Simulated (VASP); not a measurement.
Ga2AsP, 4 atoms in the cell. The structure is tetragonal, space group P-4m2 (No. 115). Conventional cell: a = 3.931 Å, b = 3.931 Å, c = 5.553 Å, α = 90.00°, β = 90.00°, γ = 90.00°. Within 3.1 Å of P (site symmetry -4m2) lie 4 Ga at 2.38 Å. Ga (site symmetry 2mm) has 2 P at 2.38 Å and 2 As at 2.43 Å within 3.1 Å. Within 3.2 Å of As (site symmetry -4m2) lie 4 Ga at 2.43 Å. 

```yaml
Program: VASP 6.6.1
Task: single point
Functional: LDA
Potentials_or_basis: VASP PAW LDA potentials, release 64 (P, Ga_d, As)
Cutoff: 500 eV
k_mesh: 4 × 4 × 2
Occupations: gaussian, width 0.01 eV
Spin: no spin polarisation
Dipole_correction: no
Further_INCAR_settings: ALGO = Normal; EDIFF = 1e-06; NBANDS = 26
```

Potentials or basis: VASP PAW LDA potentials, release 64 (P, Ga_d, As).

The run is started by

```bash
$ cat potpaw_LDA.64/P/POTCAR potpaw_LDA.64/Ga_d/POTCAR potpaw_LDA.64/As/POTCAR > POTCAR
$ mpirun -np 1 vasp_std > vasp.out
```

Hardware: 1 thread of Intel Xeon 8481C, on a shared host.

**Question.** Estimate the wall time of this run.

**Answer.** Run time: 11 s on 1 thread of Intel Xeon 8481C, with other jobs on the host, peak memory 0.17 GiB. Counts: scf iterations 12, k points 12.
